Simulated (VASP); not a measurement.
# NbC (Niobocarbide) (Fm-3m) in VASP: a series of runs, part 2 of 2

VASP 6.6.1. Earlier steps stand in the parts before.

**4. Single point, PBEsol**

This run uses another cell than the first one, of 10.71 Å³/atom, 0.960 times its volume.

INCAR

```
SYSTEM = NbC
  PREC = Accurate
  ENCUT = 600
  EDIFF = 1E-6
  ISMEAR = -1
  SIGMA = 0.05
  LREAL = .False.
  LASPH = .True.
  NELM = 120
  ALGO = Normal
  ISIF = 2
  LWAVE = .False.
  LCHARG = .False.
  GGA = PS
  NBANDS = 16
  GGA_COMPAT = .False.
```

KPOINTS

```
Automatic mesh
0
Gamma
  10 10 10
  0 0 0
```

POSCAR

```
NbC
1.0
    0.0000000000      2.2043496763      2.2043496763
    2.2043496763      0.0000000000      2.2043496763
    2.2043496763      2.2043496763      0.0000000000
Nb C
1 1
Direct
    0.0000000000      0.0000000000      0.0000000000
    0.5000000000      0.5000000000      0.5000000000
```

Potentials or basis: VASP PAW PBE potentials, release 64 (Nb_sv, C).

Command:

```
$ cat potpaw_PBE.64/Nb_sv/POTCAR potpaw_PBE.64/C/POTCAR > POTCAR
$ mpirun -np 1 vasp_std > vasp.out
```

OUTCAR:

```text
SYSTEM = NbC
   PREC = Accurate
   ENCUT = 600
   EDIFF = 1E-6
   ISMEAR = -1
   LREAL = .False.
   LASPH = .True.
   NELM = 120
   ISIF = 2
   GGA = PS

 ion  position               nearest neighbor table
   1  0.000  0.000  0.000-   2 2.20   2 2.20   2 2.20   2 2.20   2 2.20   2 2.20
   2  0.500  0.500  0.500-   1 2.20   1 2.20   1 2.20   1 2.20   1 2.20   1 2.20

  LATTYP: Found a face centered cubic cell.
 ALAT       =     4.4086993526

  Lattice vectors:

 A1 = (   0.0000000000,   2.2043496763,   2.2043496763)
 A2 = (   2.2043496763,   0.0000000000,   2.2043496763)
 A3 = (   2.2043496763,   2.2043496763,   0.0000000000)

Analysis of symmetry for initial positions (statically):
=====================================================================
 Subroutine PRICEL returns:
 Original cell was already a primitive cell.

 Routine SETGRP: Setting up the symmetry group for a
 face centered cubic supercell.

 Subroutine GETGRP returns: Found 48 space group operations
 (whereof 48 operations were pure point group operations)
 out of a pool of 48 trial point group operations.

The static configuration has the point symmetry O_h .

Analysis of symmetry for dynamics (positions and initial velocities):
=====================================================================
 Subroutine PRICEL returns:
 Original cell was already a primitive cell.

 Routine SETGRP: Setting up the symmetry group for a
 face centered cubic supercell.

 Subroutine GETGRP returns: Found 48 space group operations
 (whereof 48 operations were pure point group operations)
 out of a pool of 48 trial point group operations.

The dynamic configuration has the point symmetry O_h .

 Subroutine INISYM returns: Found 48 space group operations
 (whereof 48 operations are pure point group operations),
 and found     1 'primitive' translations

----------------------------------------------------------------------------------------

                                     Primitive cell

  volume of cell :      21.4226

  direct lattice vectors                    reciprocal lattice vectors
     0.000000000  2.204349676  2.204349676    -0.226824267  0.226824267  0.226824267
     2.204349676  0.000000000  2.204349676     0.226824267 -0.226824267  0.226824267
     2.204349676  2.204349676  0.000000000     0.226824267  0.226824267 -0.226824267

  length of vectors
     3.117421208  3.117421208  3.117421208     0.392871155  0.392871155  0.392871155

  position of ions in fractional coordinates (direct lattice)
     0.000000000  0.000000000  0.000000000
     0.500000000  0.500000000  0.500000000

  ion indices of the primitive-cell ions
   primitive index   ion index
                 1           1
                 2           2

----------------------------------------------------------------------------------------

 KPOINTS: Automatic mesh

Automatic generation of k-mesh.
 Grid dimensions read from file:
 generate k-points for:   10   10   10

 Generating k-lattice:

  Cartesian coordinates                     Fractional coordinates (reciprocal lattice)
    -0.022682427  0.022682427  0.022682427     0.100000000  0.000000000  0.000000000
     0.022682427 -0.022682427  0.022682427     0.000000000  0.100000000  0.000000000
     0.022682427  0.022682427 -0.022682427     0.000000000  0.000000000  0.100000000

  Length of vectors
     0.039287116  0.039287116  0.039287116

  Shift w.r.t. Gamma in fractional coordinates (k-lattice)
     0.000000000  0.000000000  0.000000000

 Subroutine IBZKPT returns following result:
 ===========================================

 Found     47 irreducible k-points:

 Following reciprocal coordinates:
            Coordinates               Weight
  0.000000  0.000000  0.000000      1.000000
  0.100000  0.000000  0.000000      8.000000
  0.200000  0.000000  0.000000      8.000000
  0.300000  0.000000  0.000000      8.000000
  0.400000  0.000000  0.000000      8.000000
  0.500000  0.000000  0.000000      4.000000
[... 16 lines left out ...]
  0.300000  0.300000  0.000000      6.000000
  0.400000  0.300000  0.000000     24.000000
 [... further k-points ...]
   k-points           NKPTS =     47   k-points in BZ     NKDIM =     47   number of bands    NBANDS=     16
   number of dos      NEDOS =    301   number of ions     NIONS =      2
   total plane-waves  NPLWV =  21952
   dimension x,y,z NGX =    28 NGY =   28 NGZ =   28
   dimension x,y,z NGXF=    56 NGYF=   56 NGZF=   56
   ions per type =               1   1
   NGX,Y,Z   is equivalent  to a cutoff of  14.93, 14.93, 14.93 a.u.
   NGXF,Y,Z  is equivalent  to a cutoff of  29.86, 29.86, 29.86 a.u.
 SYSTEM =  NbC
   PREC   = accura    normal or accurate (medium, high low for compatibility)
   ISTART =      0    job   : 0-new  1-cont  2-samecut
   ICHARG =      2    charge: 1-file 2-atom 10-const
   ISPIN  =      1    spin polarized calculation?
   LNONCOLLINEAR =      F non collinear calculations
   LSORBIT =      F    spin-orbit coupling
   LASPH  =      T    aspherical Exc in radial PAW
   ENCUT  =  600.0 eV  44.10 Ry    6.64 a.u.   6.23  6.23  6.23*2*pi/ulx,y,z
   NELM   =    120;   NELMIN=  2; NELMDL= -5     # of ELM steps
   EDIFF  = 0.1E-05   stopping-criterion for ELM
   LREAL  =      F    real-space projection
   EDIFFG = 0.1E-04   stopping-criterion for IOM
   NSW    =      0    number of steps for IOM
   IBRION =     -1    ionic relax: 0-MD 1-quasi-New 2-CG
   NFREE  =      0    steps in history (QN), initial steepest desc. (CG)
   ISIF   =      2    stress and relaxation
   ISYM   =      2    0-nonsym 1-usesym 2-fastsym
   POTIM  = 0.5000    time-step for ionic-motion
   TEBEG  =    0.0;   TEEND  =   0.0 temperature during run
   PSTRESS=    0.0 pullay stress
   NELECT =      17.0000    total number of electrons
   NUPDOWN=      -1.0000    fix difference up-down
   EMIN   =  10.00;   EMAX   =-10.00  energy-range for DOS
   EFERMI =   0.00;   METHOD = LEGACY
   ISMEAR =    -1;   SIGMA  =   0.05  broadening in eV -4-tet -1-fermi 0-gaus
   EFERMI_NEDOS =   21; number of points for ismear=-14 and -15
   IALGO  =     38    algorithm
   IMIX   =      4    mixing-type and parameters
     AMIX     =   0.40;   BMIX     =  1.00
     AMIX_MAG =   1.60;   BMIX_MAG =  1.00
  volume/ion in A,a.u.               =      10.71        72.28
  Fermi-wavevector in a.u.,A,eV,Ry     =   1.515656  2.864175 31.255483  2.297213
  Thomas-Fermi vector in A             =   2.625151
   LORBIT       =      0    0 simple, 1 ext, 2 COOP (PROOUT), +10 PAW based schemes
   GGA     = PS    functional components
   LHFCALC =     F    Hartree Fock is set to
   AEXX    =    0.0000 exact exchange contribution
   IVDW    =     0    specifies the selected vdW correction
   LEPSILON=     F    determine dielectric tensor
   LRPA    =     F    only Hartree local field effects (RPA)
 non-spin polarized calculation
  energy-cutoff  :      600.00
  volume of cell :       21.42
 maximum number of plane-waves:       728
 NGX is ok and might be reduce to    28
   NGX = 13   NGY = 13   NGZ = 13

 number of electron      17.0000000 magnetization

 Free energy of the ion-electron system (eV)
  ---------------------------------------------------
  ext. energy  EPLUGINS =         0.00000000
  ---------------------------------------------------
  free energy    TOTEN  =       -21.85547171 eV

  energy without entropy =      -21.85276129  energy(sigma->0) =      -21.85411650

 E-fermi :  13.0041     XC(G=0): -13.4430

 val. band max:       12.9016542666   @ k =  -0.4000   0.4000   0.1000
 cond. band min:      13.1617429818   @ k =  -0.2000   0.2000   0.0000
 fundamental gap:      0.2600887152
 Fermi energy:        13.0041005836

 k-point     1 :       0.0000    0.0000    0.0000
  band No.  band energies     occupation
      1     -42.4988      2.00000
      2     -18.2001      2.00000
      3     -18.2001      2.00000
      4     -18.2001      2.00000
      5      -0.5664      2.00000
      6      11.6647      2.00000
[... 8 lines left out ...]
     15      22.9841      0.00000
     16      36.0514      0.00000

 k-point     2 :       0.1000    0.0000    0.0000
  band No.  band energies     occupation
      1     -42.4865      2.00000
      2     -18.3012      2.00000
      3     -18.2093      2.00000
      4     -18.2093      2.00000
      5      -0.2959      2.00000
      6      10.6722      2.00000
[... 8 lines left out ...]
     15      23.6283      0.00000
     16      34.2146      0.00000
[... 387 lines left out ...]
      5       1.0926      2.00000
      6       7.4950      2.00000
[... 8 lines left out ...]
     15      27.9422      0.00000
     16      28.6388      0.00000

 k-point    24 :       0.4000    0.3000    0.0000
  band No.  band energies     occupation
      1     -42.3594      2.00000
      2     -18.9154      2.00000
      3     -18.4865      2.00000
      4     -18.4558      2.00000
      5       1.2135      2.00000
      6       7.7469      2.00000
[... 8 lines left out ...]
     15      26.1614      0.00000
     16      28.9214      0.00000

 [... further k-points ...]
[... 5 lines left out ...]
  --------------------------------------------------------------------------------------
  -------------------------------------------------------------------------------------
  Total        1.1729985      1.1729985      1.1729985     -0.0000000      0.0000000      0.0000000
  in kB       87.7276699     87.7276699     87.7276699     -0.0000000      0.0000000      0.0000000
  external PRESSURE =      87.7276699 kB  Pullay stress =       0.0000000 kB

 VOLUME and BASIS-vectors are now :
 -----------------------------------------------------------------------------
  energy-cutoff  :      600.00
  volume of cell :       21.42
      direct lattice vectors                 reciprocal lattice vectors
     0.000000000  2.204349676  2.204349676    -0.226824267  0.226824267  0.226824267
     2.204349676  0.000000000  2.204349676     0.226824267 -0.226824267  0.226824267
     2.204349676  2.204349676  0.000000000     0.226824267  0.226824267 -0.226824267

 POSITION                                       TOTAL-FORCE (eV/Angst)
 -----------------------------------------------------------------------------------
      0.00000      0.00000      0.00000         0.000000      0.000000     -0.000000
      2.20435      2.20435      2.20435        -0.000000     -0.000000      0.000000
 -----------------------------------------------------------------------------------
    total drift:                               -0.000000      0.000000      0.000000

  FREE ENERGIE OF THE ION-ELECTRON SYSTEM (eV)
  ---------------------------------------------------
  free  energy   TOTEN  =       -21.8554717083 eV

  energy  without entropy=      -21.8527612853  energy(sigma->0) =      -21.85411650
```

stdout:

```text
POSCAR found type information on POSCAR NbC
 POSCAR found :  2 types and       2 ions
 scaLAPACK will be used
 -----------------------------------------------------------------------------
|                                                                             |
|                                                                             |
|     You enforced a specific xc type in the INCAR file but a different       |
|     I HOPE YOU KNOW WHAT YOU ARE DOING!                                     |
|                                                                             |
 -----------------------------------------------------------------------------

 LDA part: xc-table for (Slater+PW92), standard interpolation
 POSCAR, INCAR and KPOINTS ok, starting setup
 FFT: planning ... GRIDC
 FFT: planning ... GRID_SOFT
 FFT: planning ... GRID
 WAVECAR not read
 entering main loop
```

Run time: 24 s. Hardware: 1 thread of Intel Xeon Platinum 8375C at 2.90GHz (Ice Lake), shared host; peak memory 0.16 GiB.

Results:

```yaml
Free_energy: -21.8555 eV
Pressure: 8.8 GPa
```

Caveat: the PAW data sets were made with another functional, which shifts forces and pressure a little.

**5. Single point, PBEsol**

This run uses another cell than the first one, of 10.93 Å³/atom, 0.980 times its volume.

INCAR

```
SYSTEM = NbC
  PREC = Accurate
  ENCUT = 600
  EDIFF = 1E-6
  ISMEAR = -1
  SIGMA = 0.05
  LREAL = .FALSE.
  LASPH = .TRUE.
  NELM = 120
  ALGO = Normal
  ISIF = 2
  LWAVE = .FALSE.
  LCHARG = .FALSE.
  GGA = PS
  NBANDS = 16
  GGA_COMPAT = .FALSE.
```

KPOINTS

```
Automatic mesh
0
G
  10 10 10
  0 0 0
```

POSCAR

```
NbC
1.0
    0.0000000000      2.2195525683      2.2195525683
    2.2195525683      0.0000000000      2.2195525683
    2.2195525683      2.2195525683      0.0000000000
Nb C
1 1
Direct
    0.0000000000      0.0000000000      0.0000000000
    0.5000000000      0.5000000000      0.5000000000
```

Potentials or basis: VASP PAW PBE potentials, release 64 (Nb_sv, C).

Command:

```
$ cat potpaw_PBE.64/Nb_sv/POTCAR potpaw_PBE.64/C/POTCAR > POTCAR
$ mpirun -np 1 vasp_std > vasp.out
```

OUTCAR:

```text
SYSTEM = NbC
   PREC = Accurate
   ENCUT = 600
   EDIFF = 1E-6
   ISMEAR = -1
   LREAL = .FALSE.
   LASPH = .TRUE.
   NELM = 120
   ISIF = 2
   GGA = PS

 ion  position               nearest neighbor table
   1  0.000  0.000  0.000-   2 2.22   2 2.22   2 2.22   2 2.22   2 2.22   2 2.22
   2  0.500  0.500  0.500-   1 2.22   1 2.22   1 2.22   1 2.22   1 2.22   1 2.22

  LATTYP: Found a face centered cubic cell.
 ALAT       =     4.4391051366

  Lattice vectors:

[... 192 lines left out ...]
      6      11.3932      2.00000
[... 433 lines left out ...]
      3     -18.8280      2.00000
      4     -18.7996      2.00000
      5       0.9998      2.00000
      6       7.4923      2.00000
[... 8 lines left out ...]
     15      25.6069      0.00000
     16      28.3756      0.00000

 [... further k-points ...]
[... 5 lines left out ...]
  --------------------------------------------------------------------------------------
  -------------------------------------------------------------------------------------
  Total        0.2291201      0.2291201      0.2291201     -0.0000000     -0.0000000      0.0000000
  in kB       16.7860096     16.7860096     16.7860096     -0.0000000     -0.0000000      0.0000000
  external PRESSURE =      16.7860096 kB  Pullay stress =       0.0000000 kB

 VOLUME and BASIS-vectors are now :
 -----------------------------------------------------------------------------
  energy-cutoff  :      600.00
  volume of cell :       21.87
      direct lattice vectors                 reciprocal lattice vectors
     0.000000000  2.219552568  2.219552568    -0.225270628  0.225270628  0.225270628
     2.219552568  0.000000000  2.219552568     0.225270628 -0.225270628  0.225270628
     2.219552568  2.219552568  0.000000000     0.225270628  0.225270628 -0.225270628

 POSITION                                       TOTAL-FORCE (eV/Angst)
 -----------------------------------------------------------------------------------
      0.00000      0.00000      0.00000        -0.000000     -0.000000     -0.000000
      2.21955      2.21955      2.21955         0.000000      0.000000      0.000000
 -----------------------------------------------------------------------------------
    total drift:                               -0.000000      0.000000      0.000000

  FREE ENERGIE OF THE ION-ELECTRON SYSTEM (eV)
  ---------------------------------------------------
  free  energy   TOTEN  =       -21.8706878471 eV

  energy  without entropy=      -21.8679000232  energy(sigma->0) =      -21.86929394
```

OSZICAR:

```text
N       E                     dE             d eps       ncg     rms          rms(c)
DAV:   1     0.148964012470E+03    0.14896E+03   -0.95688E+03  1504   0.119E+03
DAV:   2    -0.187362000046E+02   -0.16770E+03   -0.15797E+03  1776   0.397E+02
DAV:   3    -0.251541091040E+02   -0.64179E+01   -0.62918E+01  2152   0.701E+01
DAV:   4    -0.254401623101E+02   -0.28605E+00   -0.28568E+00  2064   0.131E+01
DAV:   5    -0.254460186005E+02   -0.58563E-02   -0.58552E-02  2176   0.172E+00    0.132E+01
DAV:   6    -0.219722810440E+02    0.34737E+01   -0.71657E+00  2376   0.283E+01    0.367E+00
DAV:   7    -0.218853118738E+02    0.86969E-01   -0.49363E-01  1960   0.674E+00    0.251E+00
DAV:   8    -0.218781103384E+02    0.72015E-02   -0.13257E-01  2408   0.347E+00    0.125E+00
DAV:   9    -0.218704868735E+02    0.76235E-02   -0.22630E-02  2160   0.145E+00    0.321E-01
DAV:  10    -0.218707087893E+02   -0.22192E-03   -0.12329E-03  1776   0.385E-01    0.722E-02
DAV:  11    -0.218706880843E+02    0.20705E-04   -0.71161E-05  2040   0.748E-02    0.190E-02
DAV:  12    -0.218706878471E+02    0.23727E-06   -0.41526E-06  1920   0.181E-02
   1 F= -.21870688E+02 E0= -.21869294E+02  d E =-.278782E-02
```

Wall time 27 s (1 thread of Intel Xeon Platinum 8375C at 2.90GHz (Ice Lake), shared host); peak memory 0.17 GiB.

Results:

* Free energy: -21.8707 eV
* Pressure: 1.7 GPa

Caveat: the PAW data sets were made with another functional, which shifts forces and pressure a little.

**6. Overview**

| task | level | cell | gap on the mesh (eV) | pressure (GPa) |
| --- | --- | --- | --- | --- |
| relaxation of cell and atoms | PBEsol+D4 | relaxed from a = 3.160 Å, angles 60.0°, 2 atoms | none | -0.1 |
| single point | PBEsol | a = 3.096 Å, angles 60.0°, 2 atoms | none | 16.7 |
| single point | PBEsol | a = 3.117 Å, angles 60.0°, 2 atoms | none | 8.8 |
| single point | PBEsol | a = 3.139 Å, angles 60.0°, 2 atoms | none | 1.7 |

Alike in all rows: potentials or basis VASP PAW PBE potentials, release 64 (Nb_sv, C); no spin polarisation; k mesh 10 × 10 × 10; cutoff (eV) 600; smearing fermi-dirac 0.05 eV.

Caveats: the PAW data sets were made with another functional, which shifts forces and pressure a little; pairwise dispersion overbinds metals, which lowers pressure and volume (some runs).

Absolute energies hang on the potentials; compare differences alone.
